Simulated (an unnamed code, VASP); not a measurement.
**One calculation of Ta2Au, two programs**

```xyz
30
Lattice="10.0678 0.0000 0.0000 0.0000 10.0678 0.0000 0.0000 0.0000 5.2005" Properties=species:S:1:pos:R:3 pbc="T T T"
Ta    1.0519    9.0159    2.6003
Ta    9.0159    1.0519    2.6003
Ta    3.9820    3.9820    0.0000
Ta    6.0858    6.0858    0.0000
Ta    3.7383    9.7109    2.6003
Ta    6.3294    0.3569    2.6003
Ta    1.2955    4.6770    0.0000
Ta    8.7722    5.3907    0.0000
Ta    9.7109    3.7383    2.6003
Ta    0.3569    6.3294    2.6003
Ta    4.6770    1.2955    0.0000
Ta    5.3907    8.7722    0.0000
Ta    3.1910    6.8767    1.2991
Ta    6.8767    3.1910    1.2991
Ta    1.8429    1.8429    3.8993
Ta    8.2249    8.2249    3.8993
Ta    6.8767    3.1910    3.9015
Ta    3.1910    6.8767    3.9015
Ta    8.2249    8.2249    1.3012
Ta    1.8429    1.8429    1.3012
Au    5.0339    5.0339    2.6003
Au    0.0000    0.0000    0.0000
Au    4.3934    2.3441    2.6003
Au    5.6743    7.7237    2.6003
Au    0.6404    7.3779    0.0000
Au    9.4273    2.6898    0.0000
Au    2.3441    4.3934    2.6003
Au    7.7237    5.6743    2.6003
Au    7.3779    0.6404    0.0000
Au    2.6898    9.4273    0.0000
```

Alike in both runs: task single point; functional PBE; k mesh 2 × 2 × 4; occupations gaussian, width 0.1 eV; no spin polarisation.

|  | VASP | unnamed code |
| --- | --- | --- |
| version | VASP 6.6.1 | unnamed code |
| potentials or method | VASP PAW PBE potentials, release 64 (Ta_pv, Au) | scalar-relativistic, plane waves, PAW |
| plane-wave cutoff (eV) | 500 | 420 |
| valence electrons in the cell | 330 | 450 |

VASP gave:

```
gap on the k mesh at the Fermi level (eV)                     : none
pressure (GPa)                                                : 2.9
traceless stress, the component that is largest in VASP (GPa) : 0.35
rms of the force components (eV/Å)                            : 0.041
```

Task: Estimate the unnamed code's values.

Result: gap on the k mesh at the Fermi level (eV): none; pressure (GPa): 3.0; traceless stress, the component that is largest in VASP (GPa): 0.29; rms of the force components (eV/Å): 0.040.

Atom by atom the forces differ by 0.004 eV/Å (rms over components). A gap of «none» marks a metal or a gap that the smearing closes. VASP's potentials hold 330 valence electrons a cell and the unnamed code's 450, so a difference there can come from the potentials and not from the codes.

Spin-orbit coupling is off throughout.

How long it took:

|  | VASP | unnamed code |
| --- | --- | --- |
| wall time | not given | 37 s |
| run on | 1 core | 4 threads |
| processor | virtual AMD Turin | Arm Neoverse V1 |
| launch command | `mpirun -np 1 vasp_std > vasp.out` | `dft run input.yaml --threads 4 --pin off --max-ram 10240MiB --backend cpu --events-out ev --progress --plain --runs-dir out` |

Each time is that of a single run on a shared host, so it is rough. A time includes anything else that the run computed. The unnamed code was a development build.
